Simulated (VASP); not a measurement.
# HgTe in VASP: notebook, part 2 of 2

VASP 6.6.1. The steps go on from the part before.

## (3) Single point, PBEsol

INCAR reads:

```
PREC     = Accurate       # precision mode
ENCUT    = 520            # plane-wave cutoff, eV
EDIFF    = 1E-6           # SCF threshold, eV
ISMEAR   = 0              # smearing method
SIGMA    = 0.1            # smearing width, eV
LREAL    = F              # projectors in reciprocal space
LASPH    = T              # aspherical terms in the spheres
NELM     = 60             # most SCF steps
ALGO     = Normal         # electronic algorithm
ISIF     = 2              # what is computed and relaxed
LWAVE    = F              # write WAVECAR
LCHARG   = F              # write CHGCAR
LDIPOL   = T            
IDIPOL   = 3            
DIPOL    = 0.5 0.5 0.500
GGA      = PS             # functional
NBANDS   = 56             # bands
```

KPOINTS reads:

```
Automatic mesh
0
Gamma
  8 6 1
```

POSCAR reads:

```
HgTe
1.0
    4.6045184592      0.0000000000      0.0000000000
    0.0000000000      6.5117724532      0.0000000000
    0.0000000000      0.0000000000     24.2090369185
Hg Te
5 5
Direct
    0.5000000000      0.5000000000      0.3098016673
    0.0000000000      0.0000000000      0.4049008336
    0.5000000000      0.5000000000      0.5000000000
    0.0000000000      0.0000000000      0.5950991664
    0.5000000000      0.5000000000      0.6901983327
    0.0000000000      0.2500000000      0.3098016673
    0.5000000000      0.7500000000      0.4049008336
    0.0000000000      0.2500000000      0.5000000000
    0.5000000000      0.7500000000      0.5950991664
    0.0000000000      0.2500000000      0.6901983327
```

Potentials or basis: VASP PAW PBE potentials, release 64 (Hg, Te).

Started as:

```sh
$ cat potpaw_PBE.64/Hg/POTCAR potpaw_PBE.64/Te/POTCAR > POTCAR
$ mpirun -np 1 vasp_std > vasp.out
```

OUTCAR:

```text
PREC = Accurate
   ENCUT = 520
   EDIFF = 1E-6
   ISMEAR = 0
   LREAL = F
   LASPH = T
   NELM = 60
   ISIF = 2
   GGA = PS

 ion  position               nearest neighbor table
   1  0.500  0.500  0.310-   7 2.82   6 2.82   6 2.82
   2  0.000  0.000  0.405-   6 2.82   7 2.82   7 2.82   8 2.82
   3  0.500  0.500  0.500-   8 2.82   8 2.82   9 2.82   7 2.82
   4  0.000  0.000  0.595-  10 2.82   9 2.82   9 2.82   8 2.82
   5  0.500  0.500  0.690-   9 2.82  10 2.82  10 2.82
   6  0.000  0.250  0.310-   2 2.82   1 2.82   1 2.82
   7  0.500  0.750  0.405-   1 2.82   2 2.82   2 2.82   3 2.82
   8  0.000  0.250  0.500-   3 2.82   3 2.82   4 2.82   2 2.82
   9  0.500  0.750  0.595-   5 2.82   4 2.82   4 2.82   3 2.82
  10  0.000  0.250  0.690-   4 2.82   5 2.82   5 2.82

  LATTYP: Found a simple orthorhombic cell.
 ALAT       =     4.6045184592
 B/A-ratio  =     1.4142135624
 C/A-ratio  =     5.2576696419

  Lattice vectors:

 A1 = (   4.6045184592,   0.0000000000,   0.0000000000)
 A2 = (   0.0000000000,   6.5117724532,   0.0000000000)
 A3 = (   0.0000000000,   0.0000000000,  24.2090369185)

Analysis of symmetry for initial positions (statically):
=====================================================================
 Subroutine PRICEL returns:
 Original cell was already a primitive cell.

 Routine SETGRP: Setting up the symmetry group for a
 simple orthorhombic supercell.

 Subroutine GETGRP returns: Found  4 space group operations
 (whereof  4 operations were pure point group operations)
 out of a pool of  8 trial point group operations.

The static configuration has the point symmetry C_2v.

Analysis of symmetry for dynamics (positions and initial velocities):
=====================================================================
 Subroutine PRICEL returns:
 Original cell was already a primitive cell.

 Routine SETGRP: Setting up the symmetry group for a
 simple orthorhombic supercell.

 Subroutine GETGRP returns: Found  4 space group operations
 (whereof  4 operations were pure point group operations)
 out of a pool of  8 trial point group operations.

The dynamic configuration has the point symmetry C_2v.

 Subroutine INISYM returns: Found  4 space group operations
 (whereof  4 operations are pure point group operations),
 and found     1 'primitive' translations

----------------------------------------------------------------------------------------

                                     Primitive cell

  volume of cell :     725.8735

  direct lattice vectors                    reciprocal lattice vectors
     4.604518459  0.000000000  0.000000000     0.217177976  0.000000000  0.000000000
     0.000000000  6.511772453  0.000000000     0.000000000  0.153568020  0.000000000
     0.000000000  0.000000000 24.209036919     0.000000000  0.000000000  0.041306889

  length of vectors
     4.604518459  6.511772453 24.209036919     0.217177976  0.153568020  0.041306889

  position of ions in fractional coordinates (direct lattice)
     0.500000000  0.500000000  0.309801667
     0.000000000  0.000000000  0.404900834
[... 71 lines left out ...]
   number of dos      NEDOS =    301   number of ions     NIONS =     10
   total plane-waves  NPLWV = 311040
   dimension x,y,z NGX =    36 NGY =   48 NGZ =  180
   dimension x,y,z NGXF=    72 NGYF=   96 NGZF=  360
   ions per type =               5   5
   NGX,Y,Z   is equivalent  to a cutoff of  13.00, 12.25, 12.36 a.u.
   NGXF,Y,Z  is equivalent  to a cutoff of  26.00, 24.51, 24.72 a.u.
 SYSTEM =  unknown system
   PREC   = accura    normal or accurate (medium, high low for compatibility)
   ISTART =      0    job   : 0-new  1-cont  2-samecut
   ICHARG =      2    charge: 1-file 2-atom 10-const
   ISPIN  =      1    spin polarized calculation?
   LNONCOLLINEAR =      F non collinear calculations
   LSORBIT =      F    spin-orbit coupling
   LASPH  =      T    aspherical Exc in radial PAW
   ENCUT  =  520.0 eV  38.22 Ry    6.18 a.u.   8.56 12.11 45.01*2*pi/ulx,y,z
   NELM   =     60;   NELMIN=  2; NELMDL= -5     # of ELM steps
   EDIFF  = 0.1E-05   stopping-criterion for ELM
   LREAL  =      F    real-space projection
   EDIFFG = 0.1E-04   stopping-criterion for IOM
   NSW    =      0    number of steps for IOM
   IBRION =     -1    ionic relax: 0-MD 1-quasi-New 2-CG
   NFREE  =      0    steps in history (QN), initial steepest desc. (CG)
   ISIF   =      2    stress and relaxation
   ISYM   =      2    0-nonsym 1-usesym 2-fastsym
   POTIM  = 0.5000    time-step for ionic-motion
   TEBEG  =    0.0;   TEEND  =   0.0 temperature during run
   PSTRESS=    0.0 pullay stress
   NELECT =      90.0000    total number of electrons
   NUPDOWN=      -1.0000    fix difference up-down
   EMIN   =  10.00;   EMAX   =-10.00  energy-range for DOS
   EFERMI =   0.00;   METHOD = LEGACY
   ISMEAR =     0;   SIGMA  =   0.10  broadening in eV -4-tet -1-fermi 0-gaus
   EFERMI_NEDOS =   21; number of points for ismear=-14 and -15
   IALGO  =     38    algorithm
   IMIX   =      4    mixing-type and parameters
     AMIX     =   0.40;   BMIX     =  1.00
     AMIX_MAG =   1.60;   BMIX_MAG =  1.00
  volume/ion in A,a.u.               =      72.59       489.84
  Fermi-wavevector in a.u.,A,eV,Ry     =   0.816336  1.542650  9.066972  0.666404
  Thomas-Fermi vector in A             =   1.926585
   LORBIT       =      0    0 simple, 1 ext, 2 COOP (PROOUT), +10 PAW based schemes
   GGA     = PS    functional components
   LHFCALC =     F    Hartree Fock is set to
   AEXX    =    0.0000 exact exchange contribution
   IVDW    =     0    specifies the selected vdW correction
   LEPSILON=     F    determine dielectric tensor
   LRPA    =     F    only Hartree local field effects (RPA)
 non-spin polarized calculation
 Gauss-broadening in eV      SIGMA  =   0.10
  energy-cutoff  :      520.00
  volume of cell :      725.87
 maximum number of plane-waves:     19612
 NGX is ok and might be reduce to    36

 number of electron      90.0000002 magnetization

 dipolmoment           0.000000      0.000000     -0.000000 electrons x Angstroem

 Free energy of the ion-electron system (eV)
  ---------------------------------------------------
  ext. energy  EPLUGINS =         0.00000000
  ---------------------------------------------------
  free energy    TOTEN  =       -20.20443935 eV

  energy without entropy =      -20.20339120  energy(sigma->0) =      -20.20391527

 E-fermi :  -1.2271     XC(G=0):  -4.7110

 val. band max:       -1.3171967109   @ k =   0.0000   0.0000   0.0000
 cond. band min:      -1.1369254719   @ k =   0.0000   0.0000   0.0000
 fundamental gap:      0.1802712390
 Fermi energy:        -1.2270612527

 k-point     1 :       0.0000    0.0000    0.0000
  band No.  band energies     occupation
      1     -13.0216      2.00000
      2     -12.7494      2.00000
      3     -12.4425      2.00000
      4     -12.0549      2.00000
      5     -12.0467      2.00000
      6      -8.4710      2.00000
[... 1169 lines left out ...]
     55       3.5089      0.00000
     56       3.8259      0.00000

------------------------ aborting loop because EDIFF is reached ----------------------------------------

 vacuum level on the upper side and lower side of the slab       (xc-potential included)        -0.116        -0.116

  FORCE on cell =-STRESS in cart. coord.  units (eV):
  Direction    XX          YY          ZZ          XY          YZ          ZX
  --------------------------------------------------------------------------------------
  -------------------------------------------------------------------------------------
  Total       -2.0151345     -1.8371467      0.4881808      0.0000000      0.0000000      0.0000000
  in kB       -4.4478862     -4.0550245      1.0775325      0.0000000      0.0000000      0.0000000
  external PRESSURE =      -2.4751261 kB  Pullay stress =       0.0000000 kB

 VOLUME and BASIS-vectors are now :
 -----------------------------------------------------------------------------
  energy-cutoff  :      520.00
  volume of cell :      725.87
      direct lattice vectors                 reciprocal lattice vectors
     4.604518459  0.000000000  0.000000000     0.217177976  0.000000000  0.000000000
     0.000000000  6.511772453  0.000000000     0.000000000  0.153568020  0.000000000
     0.000000000  0.000000000 24.209036919     0.000000000  0.000000000  0.041306889

 POSITION                                       TOTAL-FORCE (eV/Angst)
 -----------------------------------------------------------------------------------
      2.30226      3.25589      7.50000        -0.000000     -0.822707      0.705012
      0.00000      0.00000      9.80226        -0.000000      0.150437     -0.000064
      2.30226      3.25589     12.10452        -0.000000     -0.239652      0.000000
      0.00000      0.00000     14.40678        -0.000000      0.150437      0.000064
      2.30226      3.25589     16.70904        -0.000000     -0.822707     -0.705012
      0.00000      1.62794      7.50000        -0.000000      0.331056     -0.689347
      2.30226      4.88383      9.80226         0.000000      0.409908     -0.155989
      0.00000      1.62794     12.10452        -0.000000      0.102265      0.000000
      2.30226      4.88383     14.40678         0.000000      0.409908      0.155989
      0.00000      1.62794     16.70904        -0.000000      0.331056      0.689347
 -----------------------------------------------------------------------------------
    total drift:                                0.000000     -0.000266      0.000000

  FREE ENERGIE OF THE ION-ELECTRON SYSTEM (eV)
  ---------------------------------------------------
  free  energy   TOTEN  =       -20.2044393464 eV

  energy  without entropy=      -20.2033912019  energy(sigma->0) =      -20.20391527

 vacuum level on the upper side and lower side of the slab         3.465         3.465
```

Wall time 18 min (1 thread of Oxide Virtual Turin-like, shared host); peak memory 1 GiB.

What came out:

* Free energy: -20.2044 eV
* Largest force: 1.083 eV/Å
* Band gap on the k mesh: 0.18 eV

Forces in eV/Å, atoms in the order of the input:
```
Hg   0.000 -0.823  0.705
Hg   0.000  0.150  0.000
Hg   0.000 -0.240  0.000
Hg   0.000  0.150  0.000
Hg   0.000 -0.823 -0.705
Te   0.000  0.331 -0.689
Te   0.000  0.410 -0.156
Te   0.000  0.102  0.000
Te   0.000  0.410  0.156
Te   0.000  0.331  0.689
```

Caveat: the PAW data sets were made with another functional, which shifts forces and pressure a little; spin-orbit coupling is left out, which moves the levels of the heavy elements.
